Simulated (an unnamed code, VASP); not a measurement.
**GaP in VASP and in the unnamed code**

INCAR

```
PREC = Accurate
ENCUT = 400
EDIFF = 1E-6
ISMEAR = 0
SIGMA = 0.03
LREAL = False
LASPH = True
NELM = 120
ALGO = Normal
ISIF = 2
LWAVE = False
LCHARG = False
GGA = PE
NBANDS = 96
GGA_COMPAT = False
```

File KPOINTS:

```
Automatic mesh
0
Gamma
  12 12 2
```

POSCAR

```
GaP
1.0
    3.8937583276     -0.0000000292      0.0000000000
   -1.9468791385      3.3720936425      0.0000000000
    0.0000000000      0.0000000000     28.6131668676
Ga P
9 9
Direct
    0.0000000000      0.0000000000     -0.0000000629
    0.3333333333      0.6666666667      0.1111110482
    0.6666666667      0.3333333333      0.2222221593
    0.0000000000      0.0000000000      0.3333332704
    0.3333333333      0.6666666667      0.4444443816
    0.6666666667      0.3333333333      0.5555554927
    0.0000000000      0.0000000000      0.6666666038
    0.3333333333      0.6666666667      0.7777777149
    0.6666666667      0.3333333333      0.8888888260
    0.0000000000      0.0000000000      0.0833332596
    0.3333333333      0.6666666667      0.1944443707
    0.6666666667      0.3333333333      0.3055554819
    0.0000000000      0.0000000000      0.4166665930
    0.3333333333      0.6666666667      0.5277777041
    0.6666666667      0.3333333333      0.6388888152
    0.0000000000      0.0000000000      0.7499999263
    0.3333333333      0.6666666667      0.8611110374
    0.6666666667      0.3333333333      0.9722221485
```

Input for the unnamed code:

```yaml
crystal:
  lattice:
    - [3.8937583276, -2.92e-08, 0.0]
    - [-1.9468791385, 3.3720936425, 0.0]
    - [0.0, 0.0, 28.6131668676]
  atoms:
    - { symbol: Ga, position: [0.0, 0.0, -6.29e-08] }
    - { symbol: P, position: [0.0, 0.0, 0.0833332596] }
    - { symbol: Ga, position: [0.3333333333, 0.6666666667, 0.1111110482] }
    - { symbol: P, position: [0.3333333333, 0.6666666667, 0.1944443707] }
    - { symbol: Ga, position: [0.6666666667, 0.3333333333, 0.2222221593] }
    - { symbol: P, position: [0.6666666667, 0.3333333333, 0.3055554819] }
    - { symbol: Ga, position: [0.0, 0.0, 0.3333332704] }
    - { symbol: P, position: [0.0, 0.0, 0.416666593] }
    - { symbol: Ga, position: [0.3333333333, 0.6666666667, 0.4444443816] }
    - { symbol: P, position: [0.3333333333, 0.6666666667, 0.5277777041] }
    - { symbol: Ga, position: [0.6666666667, 0.3333333333, 0.5555554927] }
    - { symbol: P, position: [0.6666666667, 0.3333333333, 0.6388888152] }
    - { symbol: Ga, position: [0.0, 0.0, 0.6666666038] }
    - { symbol: P, position: [0.0, 0.0, 0.7499999263] }
    - { symbol: Ga, position: [0.3333333333, 0.6666666667, 0.7777777149] }
    - { symbol: P, position: [0.3333333333, 0.6666666667, 0.8611110374] }
    - { symbol: Ga, position: [0.6666666667, 0.3333333333, 0.888888826] }
    - { symbol: P, position: [0.6666666667, 0.3333333333, 0.9722221485] }
basis:
  ecutwfc: 420
kpoints:
  mp_grid: { grid: [12, 12, 2] }
hamiltonian:
  xc: pbe
  pseudopotentials: { kind: paw, paw: { folder: soft_1 } }
scf:
  occupations: { method: gaussian, width: 0.03 }
  n_extra_bands: 12
  max_iter: 160
output:
  forces: true
  eigenvalues: true
```

Alike in both runs: task single point; functional PBE; k mesh 12 × 12 × 2; occupations gaussian, width 0.03 eV; no spin polarisation.

|  | VASP | unnamed code |
| --- | --- | --- |
| version | VASP 6.6.1 | unnamed code |
| potentials or method | VASP PAW PBE potentials, release 64 (Ga_d, P) | scalar-relativistic, plane waves, PAW |
| plane-wave cutoff (eV) | 400 | 420 |
| valence electrons in the cell | 162 | 162 |

```csv
,VASP,unnamed code,unnamed code less VASP
gap on the k mesh at the Fermi level (eV),1.57,1.58,+0.004
least direct gap on the mesh (eV),1.57,1.58,+0.004
```

The functional is the same, so the differences come from potentials, cutoffs and numerics.

How long it took:

- unnamed code: 32 s of wall time on 1 NVIDIA H100 GPU, with 2 threads of an AMD EPYC 7R13 (Zen 3).

Each run was timed once on a host shared with other jobs, which can slow it. A run may also have computed things that aren't shown. The unnamed code was a development build. These times show the scale of the cost.
